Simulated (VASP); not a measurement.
# Sn (Im-3m) in VASP: further runs

The runs below take Sn through single point, relaxation of cell and atoms, with PBEsol.

Everything below comes from runs of VASP 6.6.1. Logs are shortened: lines on timing, memory, paths and dates and some standing lists are left out, and cuts for length are marked.

## Step 1: The cell of the first run

The structure is cubic, space group Im-3m (No. 229). The conventional cell has a = 3.745 Å, b = 3.745 Å, c = 3.745 Å, α = 90.00°, β = 90.00°, γ = 90.00°. Within 4.3 Å of Sn (site symmetry m-3m) lie 14 Sn at 3.24 to 3.75 Å.

## Step 2: Single point, PBEsol

INCAR reads:

```
SYSTEM = Sn
  PREC = Accurate
  ENCUT = 520
  EDIFF = 1E-7
  ISMEAR = 0
  SIGMA = 0.1
  LREAL = .FALSE.
  LASPH = .TRUE.
  NELM = 80
  ALGO = Fast
  ISIF = 2
  LWAVE = .FALSE.
  LCHARG = .TRUE.
  GGA = PS
  LELF = .TRUE.
  LVHAR = .TRUE.
  NBANDS = 13
```

KPOINTS reads:

```
regular mesh
0
G
  16 16 16
  0 0 0
```

POSCAR reads:

```
Sn
1.0
   -1.8727288900      1.8727288900      1.8727288900
    1.8727288900     -1.8727288900      1.8727288900
    1.8727288900      1.8727288900     -1.8727288900
Sn
1
Direct
    0.0000000000      0.0000000000      0.0000000000
```

Potentials or basis: VASP PAW PBE potentials, release 64 (Sn_d).

The run is started by

```sh
> cat potpaw_PBE.64/Sn_d/POTCAR > POTCAR
> mpirun -np 1 vasp_std > vasp.out
```

OUTCAR:

```text
SYSTEM = Sn
   PREC = Accurate
   ENCUT = 520
   EDIFF = 1E-7
   ISMEAR = 0
   LREAL = .FALSE.
   LASPH = .TRUE.
   NELM = 80
   ISIF = 2
   GGA = PS

 ion  position               nearest neighbor table
   1  0.000  0.000  0.000-

  LATTYP: Found a body centered cubic cell.
 ALAT       =     3.7454577800

  Lattice vectors:

 A1 = (  -1.8727288900,   1.8727288900,   1.8727288900)
 A2 = (   1.8727288900,  -1.8727288900,   1.8727288900)
 A3 = (   1.8727288900,   1.8727288900,  -1.8727288900)

Analysis of symmetry for initial positions (statically):
=====================================================================
 Subroutine PRICEL returns:
 Original cell was already a primitive cell.

 Routine SETGRP: Setting up the symmetry group for a
 body centered cubic supercell.

 Subroutine GETGRP returns: Found 48 space group operations
 (whereof 48 operations were pure point group operations)
 out of a pool of 48 trial point group operations.

The static configuration has the point symmetry O_h .

Analysis of symmetry for dynamics (positions and initial velocities):
=====================================================================
 Subroutine PRICEL returns:
 Original cell was already a primitive cell.

 Routine SETGRP: Setting up the symmetry group for a
 body centered cubic supercell.

 Subroutine GETGRP returns: Found 48 space group operations
 (whereof 48 operations were pure point group operations)
 out of a pool of 48 trial point group operations.

The dynamic configuration has the point symmetry O_h .

 Subroutine INISYM returns: Found 48 space group operations
 (whereof 48 operations are pure point group operations),
 and found     1 'primitive' translations

----------------------------------------------------------------------------------------

                                     Primitive cell

  volume of cell :      26.2715

  direct lattice vectors                    reciprocal lattice vectors
    -1.872728890  1.872728890  1.872728890     0.000000000  0.266990061  0.266990061
     1.872728890 -1.872728890  1.872728890     0.266990061  0.000000000  0.266990061
     1.872728890  1.872728890 -1.872728890     0.266990061  0.266990061  0.000000000

  length of vectors
     3.243661586  3.243661586  3.243661586     0.377580965  0.377580965  0.377580965

  position of ions in fractional coordinates (direct lattice)
     0.000000000  0.000000000  0.000000000

  ion indices of the primitive-cell ions
   primitive index   ion index
                 1           1

----------------------------------------------------------------------------------------

 KPOINTS: regular mesh

Automatic generation of k-mesh.
 Grid dimensions read from file:
 generate k-points for:   16   16   16

 Generating k-lattice:

  Cartesian coordinates                     Fractional coordinates (reciprocal lattice)
     0.000000000  0.016686879  0.016686879     0.062500000  0.000000000  0.000000000
     0.016686879  0.000000000  0.016686879     0.000000000  0.062500000  0.000000000
     0.016686879  0.016686879  0.000000000     0.000000000  0.000000000  0.062500000

  Length of vectors
     0.023598810  0.023598810  0.023598810

  Shift w.r.t. Gamma in fractional coordinates (k-lattice)
     0.000000000  0.000000000  0.000000000

 Subroutine IBZKPT returns following result:
 ===========================================

 Found    145 irreducible k-points:

 Following reciprocal coordinates:
            Coordinates               Weight
  0.000000  0.000000  0.000000      1.000000
  0.062500  0.000000  0.000000     12.000000
  0.125000  0.000000  0.000000     12.000000
  0.187500  0.000000  0.000000     12.000000
  0.250000  0.000000  0.000000     12.000000
  0.312500  0.000000  0.000000     12.000000
[... 16 lines left out ...]
  0.187500  0.187500  0.000000     24.000000
  0.250000  0.187500  0.000000     48.000000
 [... further k-points ...]
   k-points           NKPTS =    145   k-points in BZ     NKDIM =    145   number of bands    NBANDS=     13
   number of dos      NEDOS =    301   number of ions     NIONS =      1
   total plane-waves  NPLWV =  13824
   dimension x,y,z NGX =    24 NGY =   24 NGZ =   24
   dimension x,y,z NGXF=    48 NGYF=   48 NGZF=   48
   ions per type =               1
   NGX,Y,Z   is equivalent  to a cutoff of  12.30, 12.30, 12.30 a.u.
   NGXF,Y,Z  is equivalent  to a cutoff of  24.60, 24.60, 24.60 a.u.
 SYSTEM =  Sn
   PREC   = accura    normal or accurate (medium, high low for compatibility)
   ISTART =      0    job   : 0-new  1-cont  2-samecut
   ICHARG =      2    charge: 1-file 2-atom 10-const
   ISPIN  =      1    spin polarized calculation?
   LNONCOLLINEAR =      F non collinear calculations
   LSORBIT =      F    spin-orbit coupling
   LASPH  =      T    aspherical Exc in radial PAW
   ENCUT  =  520.0 eV  38.22 Ry    6.18 a.u.   6.03  6.03  6.03*2*pi/ulx,y,z
   NELM   =     80;   NELMIN=  2; NELMDL= -5     # of ELM steps
   EDIFF  = 0.1E-06   stopping-criterion for ELM
   LREAL  =      F    real-space projection
   EDIFFG = 0.1E-05   stopping-criterion for IOM
   NSW    =      0    number of steps for IOM
   IBRION =     -1    ionic relax: 0-MD 1-quasi-New 2-CG
   NFREE  =      0    steps in history (QN), initial steepest desc. (CG)
   ISIF   =      2    stress and relaxation
   ISYM   =      2    0-nonsym 1-usesym 2-fastsym
   POTIM  = 0.5000    time-step for ionic-motion
   TEBEG  =    0.0;   TEEND  =   0.0 temperature during run
   PSTRESS=    0.0 pullay stress
   NELECT =      14.0000    total number of electrons
   NUPDOWN=      -1.0000    fix difference up-down
   EMIN   =  10.00;   EMAX   =-10.00  energy-range for DOS
   EFERMI =   0.00;   METHOD = LEGACY
   ISMEAR =     0;   SIGMA  =   0.10  broadening in eV -4-tet -1-fermi 0-gaus
   EFERMI_NEDOS =   21; number of points for ismear=-14 and -15
   IALGO  =     68    algorithm
   IMIX   =      4    mixing-type and parameters
     AMIX     =   0.40;   BMIX     =  1.00
     AMIX_MAG =   1.60;   BMIX_MAG =  1.00
  volume/ion in A,a.u.               =      26.27       177.29
  Fermi-wavevector in a.u.,A,eV,Ry     =   1.327260  2.508157 23.968275  1.761619
  Thomas-Fermi vector in A             =   2.456585
   LORBIT       =      0    0 simple, 1 ext, 2 COOP (PROOUT), +10 PAW based schemes
   GGA     = PS    functional components
   LHFCALC =     F    Hartree Fock is set to
   AEXX    =    0.0000 exact exchange contribution
   IVDW    =     0    specifies the selected vdW correction
   LEPSILON=     F    determine dielectric tensor
   LRPA    =     F    only Hartree local field effects (RPA)
 non-spin polarized calculation
 RMM-DIIS sequential band-by-band and
 Gauss-broadening in eV      SIGMA  =   0.10
  energy-cutoff  :      520.00
  volume of cell :       26.27
 maximum number of plane-waves:       719
   NGX = 13   NGY = 13   NGZ = 13

 number of electron      13.9999991 magnetization

 Free energy of the ion-electron system (eV)
  ---------------------------------------------------
  ext. energy  EPLUGINS =         0.00000000
  ---------------------------------------------------
  free energy    TOTEN  =        -4.22770885 eV

  energy without entropy =       -4.22372476  energy(sigma->0) =       -4.22571680

 E-fermi :   8.3026     XC(G=0): -10.6656

 val. band max:        8.2872934542   @ k =  -0.2500   0.3750   0.1250
 cond. band min:       8.3085987018   @ k =   0.2500   0.1875   0.1250
 fundamental gap:      0.0213052476
 Fermi energy:         8.3025783082

 k-point     1 :       0.0000    0.0000    0.0000
  band No.  band energies     occupation
      1     -13.1175      2.00000
      2     -13.1175      2.00000
      3     -13.1175      2.00000
      4     -12.9623      2.00000
      5     -12.9623      2.00000
      6      -3.0042      2.00000
      7      16.6163      0.00000
      8      16.6163      0.00000
      9      16.6163      0.00000
     10      20.5379      0.00000
     11      20.5379      0.00000
     12      20.5380      0.00000
     13      21.3547      0.00000

 k-point     2 :       0.0625    0.0000    0.0000
  band No.  band energies     occupation
      1     -13.1195      2.00000
      2     -13.1147      2.00000
      3     -13.1083      2.00000
      4     -12.9645      2.00000
      5     -12.9625      2.00000
      6      -2.9166      2.00000
      7      15.8231      0.00000
      8      16.2469      0.00000
      9      16.4908      0.00000
     10      19.5833      0.00000
     11      19.8627      0.00000
     12      20.3450      0.00000
     13      21.8787      0.00000

 k-point     3 :       0.1250    0.0000    0.0000
  band No.  band energies     occupation
      1     -13.1252      2.00000
      2     -13.1072      2.00000
      3     -13.0820      2.00000
      4     -12.9705      2.00000
      5     -12.9633      2.00000
      6      -2.6532      2.00000
      7      14.0316      0.00000
      8      15.4323      0.00000
      9      16.1294      0.00000
     10      18.6810      0.00000
     11      19.0350      0.00000
     12      20.2022      0.00000
     13      22.2096      0.00000
[... 305 lines left out ...]
 k-point    23 :       0.1875    0.1875    0.0000
  band No.  band energies     occupation
      1     -13.1341      2.00000
      2     -13.0862      2.00000
      3     -12.9893      2.00000
      4     -12.9744      2.00000
      5     -12.9484      2.00000
      6      -0.6358      2.00000
      7       8.7794      0.00000
      8      10.4552      0.00000
      9      13.6739      0.00000
     10      18.5628      0.00000
     11      18.9892      0.00000
     12      21.9566      0.00000
     13      23.5838      0.00000

 k-point    24 :       0.2500    0.1875    0.0000
  band No.  band energies     occupation
      1     -13.1374      2.00000
      2     -13.0767      2.00000
      3     -12.9866      2.00000
      4     -12.9774      2.00000
      5     -12.9253      2.00000
      6       0.2238      2.00000
      7       7.3553      2.00000
      8       9.5066      0.00000
      9      13.2289      0.00000
     10      18.3737      0.00000
     11      19.5376      0.00000
     12      22.1665      0.00000
     13      24.8645      0.00000

 [... further k-points ...]
[... 5 lines left out ...]
  --------------------------------------------------------------------------------------
  -------------------------------------------------------------------------------------
  Total       -0.0097373     -0.0097373     -0.0097373      0.0000000      0.0000000     -0.0000000
  in kB       -0.5938334     -0.5938334     -0.5938334      0.0000000      0.0000000     -0.0000000
  external PRESSURE =      -0.5938334 kB  Pullay stress =       0.0000000 kB

 VOLUME and BASIS-vectors are now :
 -----------------------------------------------------------------------------
  energy-cutoff  :      520.00
  volume of cell :       26.27
      direct lattice vectors                 reciprocal lattice vectors
    -1.872728890  1.872728890  1.872728890     0.000000000  0.266990061  0.266990061
     1.872728890 -1.872728890  1.872728890     0.266990061  0.000000000  0.266990061
     1.872728890  1.872728890 -1.872728890     0.266990061  0.266990061  0.000000000

 POSITION                                       TOTAL-FORCE (eV/Angst)
 -----------------------------------------------------------------------------------
      0.00000      0.00000      0.00000         0.000000     -0.000000     -0.000000
 -----------------------------------------------------------------------------------
    total drift:                               -0.000000      0.000000      0.000000

  FREE ENERGIE OF THE ION-ELECTRON SYSTEM (eV)
  ---------------------------------------------------
  free  energy   TOTEN  =        -4.2277088470 eV

  energy  without entropy=       -4.2237247568  energy(sigma->0) =       -4.22571680
```

Run time: 19 s. Hardware: 1 thread of Intel Xeon Platinum 8488C (Sapphire Rapids), shared host; peak memory 0.16 GiB.

Results:

```yaml
Free_energy: -4.2277 eV
Pressure: -0.1 GPa
Band_gap_on_the_k_mesh: zero (band 7 reaches 16.62 eV, above the bottom of band 8 at 5.85 eV)
```

Caveat: the PAW data sets were made with another functional, which shifts forces and pressure a little; spin-orbit coupling is left out, which moves the levels of the heavy elements.

## Step 3: Relaxation of cell and atoms, PBEsol

This run uses another cell than the first one, of 25.16 Å³/atom, 0.958 times its volume.

INCAR reads:

```
PREC = Accurate ; ENCUT = 600
EDIFF = 1E-6 ; ISMEAR = 0
SIGMA = 0.1 ; LREAL = F
LASPH = T ; NELM = 100
ALGO = Normal ; ISIF = 3
LWAVE = F ; LCHARG = F
GGA = PS ; IBRION = 2
NSW = 80 ; EDIFFG = -0.01
```

KPOINTS reads:

```
Automatic mesh
0
Gamma
  16 16 16
```

POSCAR reads:

```
Sn
1.0
   -1.8459288808      1.8459288808      1.8459288808
    1.8459288808     -1.8459288808      1.8459288808
    1.8459288808      1.8459288808     -1.8459288808
Sn
1
Direct
    0.0000000000      0.0000000000      0.0000000000
```

Potentials or basis: VASP PAW PBE potentials, release 64 (Sn_d).

The run is started by

```sh
> cat potpaw_PBE.64/Sn_d/POTCAR > POTCAR
> mpirun -np 1 vasp_std > vasp.out
```

Run time: 60 s. Hardware: 1 thread of Intel Xeon Platinum 8488C (Sapphire Rapids), shared host; peak memory 0.19 GiB.

Results (log left out):

```
Free energy                            : -4.2278 eV
Relaxed volume                         : 26.24 Å³/atom
Relaxed cell                           : a = 3.242 Å, b = 3.242 Å, c = 3.242 Å, α = 109.47°, β = 109.47°, γ = 109.47°
Space group after relaxing (to 0.05 Å) : Im-3m (No. 229)
Energy gained by relaxing              : 8.2 meV/atom
Ionic steps                            : 3
Pressure after relaxing                : 0.0 GPa
Band gap on the k mesh                 : zero (band 7 reaches 16.64 eV, above the bottom of band 8 at 5.86 eV)
```

Step by step:
```tsv
step	energy change (eV)	largest force (eV/Å)	pressure (GPa)	volume (Å³)
1	0.0000	0.0000	2.53	25.16
2	-0.0072	0.0000	-0.74	26.63
3	-0.0082	0.0000	-0.02	26.24
```

Final structure:
```
Sn
1.0
    -1.87202    1.87202    1.87202
     1.87202   -1.87202    1.87202
     1.87202    1.87202   -1.87202
Sn
1
Direct
  0.00000 0.00000 0.00000
```

Levels at points of the mesh, in eV from the Fermi level:
| k point | band 5 | band 6 | band 7 | band 8 | band 9 | band 10 |
| --- | --- | --- | --- | --- | --- | --- |
| (0.00, 0.00, 0.00) | -21.27 | -11.32 | 8.32 | 8.32 | 8.32 | 12.24 |
| (0.50, 0.00, 0.00) | -21.17 | -6.42 | -4.57 | 3.76 | 5.60 | 8.20 |
| (0.50, 0.50, 0.50) | -21.19 | -2.25 | -0.48 | -0.48 | -0.48 | 3.87 |

Caveat: the PAW data sets were made with another functional, which shifts forces and pressure a little; spin-orbit coupling is left out, which moves the levels of the heavy elements. Zero-point motion and thermal expansion aren't in these numbers.
